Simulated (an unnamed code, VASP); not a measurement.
## FeS2 in VASP and in the unnamed code

Contents of INCAR:

```
SYSTEM = FeS2
  PREC = Accurate
  ENCUT = 600
  EDIFF = 1E-6
  ISMEAR = 0
  SIGMA = 0.02
  LREAL = .False.
  LASPH = .True.
  NELM = 120
  ALGO = Normal
  ISIF = 2
  LWAVE = .False.
  LCHARG = .True.
  GGA = PS
  LELF = .True.
  LVHAR = .True.
  NBANDS = 29
  GGA_COMPAT = .False.
```

The input KPOINTS:

```
regular mesh
0
Gamma
  6 6 8
  0 0 0
```

File POSCAR:

```
FeS2
1.0
    4.3674117449      0.0000000000      0.0000000000
    0.0000000000      5.3331402397      0.0000000000
    0.0000000000      0.0000000000      3.3444202533
Fe S
2 4
Direct
    0.5000000000      0.5000000000      0.5000000000
    0.0000000000      0.0000000000      0.0000000000
    0.2928643982      0.8744129759      0.5000000000
    0.7071356018      0.1255870241      0.5000000000
    0.2071356018      0.3744129759      0.0000000000
    0.7928643982      0.6255870241      0.0000000000
```

Input for the unnamed code:

```yaml
crystal:
  lattice:
    - [4.3674117449, 0.0, 0.0]
    - [0.0, 5.3331402397, 0.0]
    - [0.0, 0.0, 3.3444202533]
  atoms:
    - { symbol: Fe, position: [0.5, 0.5, 0.5] }
    - { symbol: Fe, position: [0.0, 0.0, 0.0] }
    - { symbol: S, position: [0.2928643982, 0.8744129759, 0.5] }
    - { symbol: S, position: [0.7071356018, 0.1255870241, 0.5] }
    - { symbol: S, position: [0.2071356018, 0.3744129759, 0.0] }
    - { symbol: S, position: [0.7928643982, 0.6255870241, 0.0] }
basis:
  ecutwfc: 420
kpoints:
  mp_grid: { grid: [6, 6, 8] }
hamiltonian:
  xc: pbesol
scf:
  occupations: { method: gaussian, width: 0.02 }
output:
  forces: true
  stress: true
  eigenvalues: true
```

Alike in both runs: task single point; functional PBEsol; k mesh 6 × 6 × 8; occupations gaussian, width 0.02 eV; no spin polarisation.

|  | VASP | unnamed code |
| --- | --- | --- |
| version | VASP 6.6.1 | unnamed code |
| potentials or method | VASP PAW PBE potentials, release 64 (Fe, S) | scalar-relativistic, plane waves, PAW |
| plane-wave cutoff (eV) | 600 | 420 |
| valence electrons in the cell | 40 | 56 |

```csv
,VASP,unnamed code,unnamed code less VASP
gap on the k mesh at the Fermi level (eV),0.93,0.95,+0.021
least direct gap on the mesh (eV),1.26,1.27,+0.013
pressure (GPa),0.6,0.0,-0.56
"traceless stress, the component that is largest in VASP (GPa)",-0.10,0.00,+0.095
rms of the force components (eV/Å),0.025,0.000,-0.0248
```

VASP's potentials were made for PBE, not for PBEsol. Atom by atom the forces differ by 0.025 eV/Å (rms over components). VASP's potentials hold 40 valence electrons a cell and the unnamed code's 56, so a difference there can come from the potentials and not from the codes.

Time and hardware:

- unnamed code: 14 s of wall time on 1 thread of an Arm Neoverse V1, started by `dft run input.yaml --threads 1 --pin off --max-ram 2560MiB --backend cpu --events-out ev --progress --plain --runs-dir out`.

Each run was timed once on a shared host, so it is rough. A run may also have computed things that aren't shown. The unnamed code was a development build.
